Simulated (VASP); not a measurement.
A run of VASP 6.6.1:

INCAR

```
SYSTEM = CdI2
ALGO = Normal ; EDIFF = 1E-6
ENCUT = 500 ; GGA = PE
GGA_COMPAT = .False. ; ISIF = 2
ISMEAR = 0 ; LASPH = .True.
LCHARG = .False. ; LREAL = .False.
LWAVE = .False. ; NBANDS = 20
NELM = 120 ; PREC = Accurate
SIGMA = 0.01
```

File KPOINTS:

```
k-points
0
Gamma
  3 3 2
  0 0 0
```

Contents of POSCAR:

```
CdI2
1.0
    4.2470087284      0.0000000000      0.0000000000
   -2.1235043642      3.6780174489      0.0000000000
    0.0000000000      0.0000000000      6.8950251473
Cd I
1 2
Direct
    0.0000000000      0.0000000000      0.0000000000
    0.3333333333      0.6666666667      0.2493934756
    0.6666666667      0.3333333333      0.7506065244
```

Potentials or basis: VASP PAW PBE potentials, release 64 (Cd, I).

Launch:

```bash
$ cat potpaw_PBE.64/Cd/POTCAR potpaw_PBE.64/I/POTCAR > POTCAR
$ mpirun -np 1 vasp_std > vasp.out
```

Hardware: 1 thread of Intel(R) Xeon(R) Platinum 8259CL CPU @ 2.50GHz (Skylake/Cascade Lake), on a shared host.

Question: How long does it take, and how much memory?

Answer: It took 12 s on 1 thread of Intel(R) Xeon(R) Platinum 8259CL CPU @ 2.50GHz (Skylake/Cascade Lake), with other jobs on the host, peak memory 0.22 GiB. Counts: scf iterations 13, k points 6.
